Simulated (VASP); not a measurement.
# CdTe in VASP: notebook

Runs on CdTe. Level: PBE. Tasks: single point.

Everything below comes from runs of VASP 6.6.1. Logs are shortened: lines on timing, memory, paths and dates and some standing lists are left out, and cuts for length are marked.

### Step 1. The cell of the first run

The cell holds a slab with vacuum, 2 atoms: a = 4.765 Å, b = 4.765 Å, c = 16.000 Å, α = 90.00°, β = 90.00°, γ = 120.00°.

### Step 2. Single point, PBE

File INCAR:

```
ALGO     = Normal         # electronic algorithm
DIPOL    = 0.5 0.5 0.500
EDIFF    = 1E-6           # SCF threshold, eV
ENCUT    = 400            # plane-wave cutoff, eV
GGA      = PE             # functional
GGA_COMPAT= False        
IDIPOL   = 3            
ISIF     = 2              # what is computed and relaxed
ISMEAR   = -1             # smearing method
LASPH    = True           # aspherical terms in the spheres
LCHARG   = False          # write CHGCAR
LDIPOL   = True         
LREAL    = False          # projectors in reciprocal space
LWAVE    = False          # write WAVECAR
NBANDS   = 16             # bands
NELM     = 120            # most SCF steps
NELMDL   = -8           
PREC     = Accurate       # precision mode
SIGMA    = 0.05           # smearing width, eV
```

File KPOINTS:

```
k-points
0
Gamma
  9 9 1
```

File POSCAR:

```
CdTe
1.0
    4.7654927252      0.0000000000      0.0000000000
   -2.3827463626      4.1270377616      0.0000000000
    0.0000000000      0.0000000000     16.0000000000
Cd Te
1 1
Direct
    0.3333333333      0.6666666667      0.5000000000
    0.6666666667      0.3333333333      0.5000000000
```

Potentials or basis: VASP PAW PBE potentials, release 64 (Cd, Te).

Launch:

```console
$ cat potpaw_PBE.64/Cd/POTCAR potpaw_PBE.64/Te/POTCAR > POTCAR
$ mpirun -np 1 vasp_std > vasp.out
```

OUTCAR:

```text
EDIFF = 1E-6
   ENCUT = 400
   GGA = PE
   ISIF = 2
   ISMEAR = -1
   LASPH = True
   LREAL = False
   NELM = 120
   NELMDL = -8
   PREC = Accurate

 ion  position               nearest neighbor table
   1  0.333  0.667  0.500-   2 2.75   2 2.75   2 2.75
   2  0.667  0.333  0.500-   1 2.75   1 2.75   1 2.75

  LATTYP: Found a hexagonal cell.
 ALAT       =     4.7654927252
 C/A-ratio  =     3.3574702392

  Lattice vectors:

 A1 = (   4.7654927252,   0.0000000000,   0.0000000000)
 A2 = (  -2.3827463626,   4.1270377616,   0.0000000000)
 A3 = (   0.0000000000,   0.0000000000,  16.0000000000)

Analysis of symmetry for initial positions (statically):
=====================================================================
 Subroutine PRICEL returns:
 Original cell was already a primitive cell.

 Routine SETGRP: Setting up the symmetry group for a
 hexagonal supercell.

 Subroutine GETGRP returns: Found 12 space group operations
 (whereof 12 operations were pure point group operations)
 out of a pool of 24 trial point group operations.

The static configuration has the point symmetry D_3h.

Analysis of symmetry for dynamics (positions and initial velocities):
=====================================================================
 Subroutine PRICEL returns:
 Original cell was already a primitive cell.

 Routine SETGRP: Setting up the symmetry group for a
 hexagonal supercell.

 Subroutine GETGRP returns: Found 12 space group operations
 (whereof 12 operations were pure point group operations)
 out of a pool of 24 trial point group operations.

The dynamic configuration has the point symmetry D_3h.

 Subroutine INISYM returns: Found 12 space group operations
 (whereof 12 operations are pure point group operations),
 and found     1 'primitive' translations

----------------------------------------------------------------------------------------

                                     Primitive cell

  volume of cell :     314.6779

  direct lattice vectors                    reciprocal lattice vectors
     4.765492725  0.000000000  0.000000000     0.209841890  0.121152272  0.000000000
    -2.382746363  4.127037762  0.000000000     0.000000000  0.242304543  0.000000000
     0.000000000  0.000000000 16.000000000     0.000000000  0.000000000  0.062500000

  length of vectors
     4.765492725  4.765492725 16.000000000     0.242304543  0.242304543  0.062500000

  position of ions in fractional coordinates (direct lattice)
     0.333333333  0.666666667  0.500000000
     0.666666667  0.333333333  0.500000000

  ion indices of the primitive-cell ions
   primitive index   ion index
                 1           1
                 2           2

----------------------------------------------------------------------------------------

 KPOINTS: k-points

Automatic generation of k-mesh.
 Grid dimensions read from file:
 generate k-points for:    9    9    1

 Generating k-lattice:

  Cartesian coordinates                     Fractional coordinates (reciprocal lattice)
     0.023315766  0.013461364  0.000000000     0.111111111 -0.000000000  0.000000000
     0.000000000  0.026922727  0.000000000     0.000000000  0.111111111  0.000000000
     0.000000000  0.000000000  0.062500000     0.000000000  0.000000000  1.000000000

  Length of vectors
     0.026922727  0.026922727  0.062500000

  Shift w.r.t. Gamma in fractional coordinates (k-lattice)
     0.000000000  0.000000000  0.000000000

 Subroutine IBZKPT returns following result:
 ===========================================

 Found     12 irreducible k-points:

 Following reciprocal coordinates:
            Coordinates               Weight
  0.000000  0.000000  0.000000      1.000000
  0.111111 -0.000000  0.000000      6.000000
  0.222222  0.000000  0.000000      6.000000
  0.333333 -0.000000  0.000000      6.000000
  0.444444  0.000000  0.000000      6.000000
  0.111111  0.111111  0.000000      6.000000
  0.222222  0.111111  0.000000     12.000000
  0.333333  0.111111  0.000000     12.000000
  0.444444  0.111111  0.000000      6.000000
  0.222222  0.222222  0.000000      6.000000
  0.333333  0.222222  0.000000     12.000000
  0.333333  0.333333  0.000000      2.000000
   k-points           NKPTS =     12   k-points in BZ     NKDIM =     12   number of bands    NBANDS=     16
   number of dos      NEDOS =    301   number of ions     NIONS =      2
   total plane-waves  NPLWV = 110592
   dimension x,y,z NGX =    32 NGY =   32 NGZ =  108
   dimension x,y,z NGXF=    64 NGYF=   64 NGZF=  216
   ions per type =               1   1
   NGX,Y,Z   is equivalent  to a cutoff of  11.16, 11.16, 11.22 a.u.
   NGXF,Y,Z  is equivalent  to a cutoff of  22.33, 22.33, 22.44 a.u.
 SYSTEM =  unknown system
   PREC   = accura    normal or accurate (medium, high low for compatibility)
   ISTART =      0    job   : 0-new  1-cont  2-samecut
   ICHARG =      2    charge: 1-file 2-atom 10-const
   ISPIN  =      1    spin polarized calculation?
   LNONCOLLINEAR =      F non collinear calculations
   LSORBIT =      F    spin-orbit coupling
   LASPH  =      T    aspherical Exc in radial PAW
   ENCUT  =  400.0 eV  29.40 Ry    5.42 a.u.   7.77  7.77 26.09*2*pi/ulx,y,z
   NELM   =    120;   NELMIN=  2; NELMDL= -8     # of ELM steps
   EDIFF  = 0.1E-05   stopping-criterion for ELM
   LREAL  =      F    real-space projection
[... 7 lines left out ...]
   TEBEG  =    0.0;   TEEND  =   0.0 temperature during run
   PSTRESS=    0.0 pullay stress
   NELECT =      18.0000    total number of electrons
   NUPDOWN=      -1.0000    fix difference up-down
   EMIN   =  10.00;   EMAX   =-10.00  energy-range for DOS
   EFERMI =   0.00;   METHOD = LEGACY
   ISMEAR =    -1;   SIGMA  =   0.05  broadening in eV -4-tet -1-fermi 0-gaus
   EFERMI_NEDOS =   21; number of points for ismear=-14 and -15
   IALGO  =     38    algorithm
   IMIX   =      4    mixing-type and parameters
     AMIX     =   0.40;   BMIX     =  1.00
     AMIX_MAG =   1.60;   BMIX_MAG =  1.00
  volume/ion in A,a.u.               =     157.34      1061.78
  Fermi-wavevector in a.u.,A,eV,Ry     =   0.630779  1.191999  5.413508  0.397882
  Thomas-Fermi vector in A             =   1.693528
   LORBIT       =      0    0 simple, 1 ext, 2 COOP (PROOUT), +10 PAW based schemes
   GGA     = PE    functional components
   LHFCALC =     F    Hartree Fock is set to
   AEXX    =    0.0000 exact exchange contribution
   IVDW    =     0    specifies the selected vdW correction
   LEPSILON=     F    determine dielectric tensor
   LRPA    =     F    only Hartree local field effects (RPA)
 non-spin polarized calculation
  energy-cutoff  :      400.00
  volume of cell :      314.68
 maximum number of plane-waves:      5738
 NGX is ok and might be reduce to    32
   NGX = 15   NGY = 15   NGZ = 53

 dipolmoment           0.000000      0.000000     -0.000000 electrons x Angstroem

 number of electron      18.0000005 magnetization

 dipolmoment           0.000000      0.000000      0.000000 electrons x Angstroem

 Free energy of the ion-electron system (eV)
  ---------------------------------------------------
  ext. energy  EPLUGINS =         0.00000000
  ---------------------------------------------------
  free energy    TOTEN  =        -4.29551857 eV

  energy without entropy =       -4.29549651  energy(sigma->0) =       -4.29550754

 E-fermi :  -3.4720     XC(G=0):  -2.5693

 val. band max:       -3.9132832601   @ k =   0.3333   0.3333   0.0000
 cond. band min:      -3.1236171924   @ k =   0.0000   0.0000   0.0000
 fundamental gap:      0.7896660677
 Fermi energy:        -3.4719837980

 k-point     1 :       0.0000    0.0000    0.0000
  band No.  band energies     occupation
      1     -14.2949      2.00000
      2     -12.0315      2.00000
      3     -12.0315      2.00000
      4     -11.7332      2.00000
      5     -11.7332      2.00000
      6     -11.4819      2.00000
[... 8 lines left out ...]
     15       1.9886      0.00000
     16       2.6001      0.00000

 k-point     2 :       0.1111   -0.0000    0.0000
  band No.  band energies     occupation
      1     -14.2606      2.00000
      2     -12.0177      2.00000
      3     -12.0161      2.00000
      4     -11.7382      2.00000
      5     -11.7337      2.00000
      6     -11.4721      2.00000
[... 8 lines left out ...]
     15       2.1059      0.00000
     16       2.4644      0.00000

 k-point     3 :       0.2222    0.0000    0.0000
  band No.  band energies     occupation
      1     -14.1734      2.00000
      2     -11.9762      2.00000
      3     -11.9743      2.00000
      4     -11.7509      2.00000
      5     -11.7349      2.00000
      6     -11.4417      2.00000
[... 8 lines left out ...]
     15       2.4454      0.00000
     16       2.5362      0.00000

 k-point     4 :       0.3333   -0.0000    0.0000
  band No.  band energies     occupation
      1     -14.0745      2.00000
      2     -11.9294      2.00000
      3     -11.9098      2.00000
      4     -11.7650      2.00000
      5     -11.7364      2.00000
      6     -11.3904      2.00000
[... 8 lines left out ...]
     15       3.0208      0.00000
     16       3.7532      0.00000

 k-point     5 :       0.4444    0.0000    0.0000
  band No.  band energies     occupation
      1     -14.0107      2.00000
      2     -11.8981      2.00000
      3     -11.8594      2.00000
      4     -11.7742      2.00000
      5     -11.7374      2.00000
      6     -11.3381      2.00000
[... 8 lines left out ...]
     15       3.5843      0.00000
     16       4.0554      0.00000

 k-point     6 :       0.1111    0.1111    0.0000
  band No.  band energies     occupation
      1     -14.1998      2.00000
      2     -11.9970      2.00000
      3     -11.9804      2.00000
      4     -11.7469      2.00000
      5     -11.7349      2.00000
      6     -11.4516      2.00000
[... 8 lines left out ...]
     15       2.3917      0.00000
     16       2.4319      0.00000

 k-point     7 :       0.2222    0.1111    0.0000
  band No.  band energies     occupation
      1     -14.1066      2.00000
      2     -11.9582      2.00000
      3     -11.9221      2.00000
      4     -11.7596      2.00000
      5     -11.7369      2.00000
      6     -11.4075      2.00000
[... 8 lines left out ...]
     15       2.7403      0.00000
     16       3.6193      0.00000

 k-point     8 :       0.3333    0.1111    0.0000
  band No.  band energies     occupation
      1     -14.0254      2.00000
      2     -11.9150      2.00000
      3     -11.8704      2.00000
      4     -11.7705      2.00000
      5     -11.7387      2.00000
      6     -11.3453      2.00000
[... 8 lines left out ...]
     15       3.3639      0.00000
     16       3.6439      0.00000

 k-point     9 :       0.4444    0.1111    0.0000
  band No.  band energies     occupation
      1     -13.9937      2.00000
      2     -11.8950      2.00000
      3     -11.8513      2.00000
      4     -11.7749      2.00000
      5     -11.7395      2.00000
      6     -11.3104      2.00000
[... 8 lines left out ...]
     15       3.8397      0.00000
     16       3.9906      0.00000

 k-point    10 :       0.2222    0.2222    0.0000
  band No.  band energies     occupation
      1     -14.0311      2.00000
      2     -11.9278      2.00000
      3     -11.8724      2.00000
      4     -11.7680      2.00000
      5     -11.7403      2.00000
      6     -11.3442      2.00000
[... 8 lines left out ...]
     15       3.2571      0.00000
     16       3.4199      0.00000

 k-point    11 :       0.3333    0.2222    0.0000
  band No.  band energies     occupation
      1     -13.9825      2.00000
      2     -11.8954      2.00000
      3     -11.8554      2.00000
      4     -11.7730      2.00000
      5     -11.7430      2.00000
      6     -11.2810      2.00000
[... 8 lines left out ...]
     15       3.6885      0.00000
     16       3.9009      0.00000

 k-point    12 :       0.3333    0.3333    0.0000
  band No.  band energies     occupation
      1     -13.9656      2.00000
      2     -11.8715      2.00000
      3     -11.8693      2.00000
      4     -11.7732      2.00000
      5     -11.7452      2.00000
      6     -11.2485      2.00000
[... 8 lines left out ...]
     15       3.3368      0.00000
     16       3.8899      0.00000

------------------------ aborting loop because EDIFF is reached ----------------------------------------

 vacuum level on the upper side and lower side of the slab       (xc-potential included)        -0.301        -0.301

  FORCE on cell =-STRESS in cart. coord.  units (eV):
  Direction    XX          YY          ZZ          XY          YZ          ZX
  --------------------------------------------------------------------------------------
  -------------------------------------------------------------------------------------
  Total       -0.0308479     -0.0308479     -0.1342200      0.0000000      0.0000000      0.0000000
  in kB       -0.1570618     -0.1570618     -0.6833790      0.0000000      0.0000000      0.0000000
  external PRESSURE =      -0.3325009 kB  Pullay stress =       0.0000000 kB

 VOLUME and BASIS-vectors are now :
 -----------------------------------------------------------------------------
  energy-cutoff  :      400.00
  volume of cell :      314.68
      direct lattice vectors                 reciprocal lattice vectors
     4.765492725  0.000000000  0.000000000     0.209841890  0.121152272  0.000000000
    -2.382746363  4.127037762  0.000000000     0.000000000  0.242304543  0.000000000
     0.000000000  0.000000000 16.000000000     0.000000000  0.000000000  0.062500000

 POSITION                                       TOTAL-FORCE (eV/Angst)
 -----------------------------------------------------------------------------------
     -0.00000      2.75136      8.00000         0.000000      0.000000      0.000000
      2.38275      1.37568      8.00000         0.000000      0.000000      0.000000
 -----------------------------------------------------------------------------------
    total drift:                               -0.000002      0.000001     -0.000000

  FREE ENERGIE OF THE ION-ELECTRON SYSTEM (eV)
  ---------------------------------------------------
  free  energy   TOTEN  =        -4.2955185745 eV

  energy  without entropy=       -4.2954965098  energy(sigma->0) =       -4.29550754

 vacuum level on the upper side and lower side of the slab         1.377         1.377
```

It took 54 s on 1 thread of Intel Xeon 8481C, shared host; peak memory 0.33 GiB.

What came out:

```
Free energy            : -4.2955 eV
Band gap on the k mesh : 0.79 eV (least direct gap 0.95 eV)
```

Levels at points of the mesh, in eV from the valence-band top:
| k point | band 6 | band 7 | band 8 | band 9 | band 10 | band 11 | band 12 | band 13 |
| --- | --- | --- | --- | --- | --- | --- | --- | --- |
| (0.00, 0.00, 0.00) | -7.57 | -0.99 | -0.16 | -0.16 | 0.79 | 4.78 | 5.11 | 5.22 |

Caveat: semilocal functionals underestimate gaps, and a narrow one can read as zero; spin-orbit coupling is left out, which moves the levels of the heavy elements.

### Step 3. Single point, PBE (plane stretched by 1.03)

File INCAR:

```
SYSTEM = CdTe
  PREC = Accurate
  ENCUT = 400
  EDIFF = 1E-6
  ISMEAR = -1
  SIGMA = 0.05
  LREAL = .False.
  LASPH = .True.
  NELM = 120
  ALGO = Normal
  ISIF = 2
  LWAVE = .False.
  LCHARG = .False.
  LDIPOL = .True.
  IDIPOL = 3
  DIPOL = 0.5 0.5 0.500
  GGA = PE
  NBANDS = 16
  GGA_COMPAT = .False.
  NELMDL = -8
```

File KPOINTS:

```
regular mesh
0
Gamma
  9 9 1
  0 0 0
```

File POSCAR:

```
CdTe
1.0
    4.9084575070      0.0000000000      0.0000000000
   -2.4542287535      4.2508488944      0.0000000000
    0.0000000000      0.0000000000     16.0000000000
Cd Te
1 1
Direct
    0.3333333333      0.6666666667      0.5000000000
    0.6666666667      0.3333333333      0.5000000000
```

Potentials or basis: VASP PAW PBE potentials, release 64 (Cd, Te).

Launch:

```console
$ cat potpaw_PBE.64/Cd/POTCAR potpaw_PBE.64/Te/POTCAR > POTCAR
$ mpirun -np 1 vasp_std > vasp.out
```

Wall time 72 s (1 thread of Intel Xeon 8481C, shared host); peak memory 0.33 GiB.

Results (log left out):

| Property | Result |
| --- | --- |
| Free energy | -4.2486 eV |
| Band gap on the k mesh | 0.40 eV (least direct gap 0.69 eV) |

Levels at points of the mesh, in eV from the valence-band top:
```csv
k point,band 5,band 6,band 7,band 8,band 9,band 10,band 11,band 12,band 13,band 14
"(0.00, 0.00, 0.00)",-7.83,-7.63,-0.84,-0.29,-0.29,0.40,4.78,4.98,5.04,5.04
```

Caveat: the cell differs from its parent crystal (plane stretched by 1.03); semilocal functionals underestimate gaps, and a narrow one can read as zero; spin-orbit coupling is left out, which moves the levels of the heavy elements.

### Step 4. Single point, PBE (plane stretched by 1.03)

File INCAR:

```
ALGO     = Normal         # electronic algorithm
DIPOL    = 0.5 0.5 0.500
EDIFF    = 1E-6           # SCF threshold, eV
ENCUT    = 400            # plane-wave cutoff, eV
GGA      = PE             # functional
GGA_COMPAT= F            
IDIPOL   = 3            
ISIF     = 2              # what is computed and relaxed
ISMEAR   = -1             # smearing method
LASPH    = T              # aspherical terms in the spheres
LCHARG   = F              # write CHGCAR
LDIPOL   = T            
LREAL    = F              # projectors in reciprocal space
LWAVE    = F              # write WAVECAR
NBANDS   = 16             # bands
NELM     = 120            # most SCF steps
NELMDL   = -8           
PREC     = Accurate       # precision mode
SIGMA    = 0.05           # smearing width, eV
```

File KPOINTS:

```
k-points
0
Gamma
  9 9 1
```

POSCAR is that of step 3.

Launch:

```console
$ cat potpaw_PBE.64/Cd/POTCAR potpaw_PBE.64/Te/POTCAR > POTCAR
$ mpirun -np 1 vasp_std > vasp.out
```

Wall time 35 s (1 thread of Intel Xeon 8481C, shared host); peak memory 0.33 GiB.

It converged, with:

| Property | Result |
| --- | --- |
| Free energy | -4.2486 eV |
| Band gap on the k mesh | 0.40 eV (least direct gap 0.69 eV) |

Levels at points of the mesh, in eV from the valence-band top:
| k point | band 7 | band 8 | band 9 | band 10 | band 11 | band 12 |
| --- | --- | --- | --- | --- | --- | --- |
| (0.00, 0.00, 0.00) | -0.84 | -0.29 | -0.29 | 0.40 | 4.78 | 4.98 |

Caveat: the cell differs from its parent crystal (plane stretched by 1.03); semilocal functionals underestimate gaps, and a narrow one can read as zero; spin-orbit coupling is left out, which moves the levels of the heavy elements.
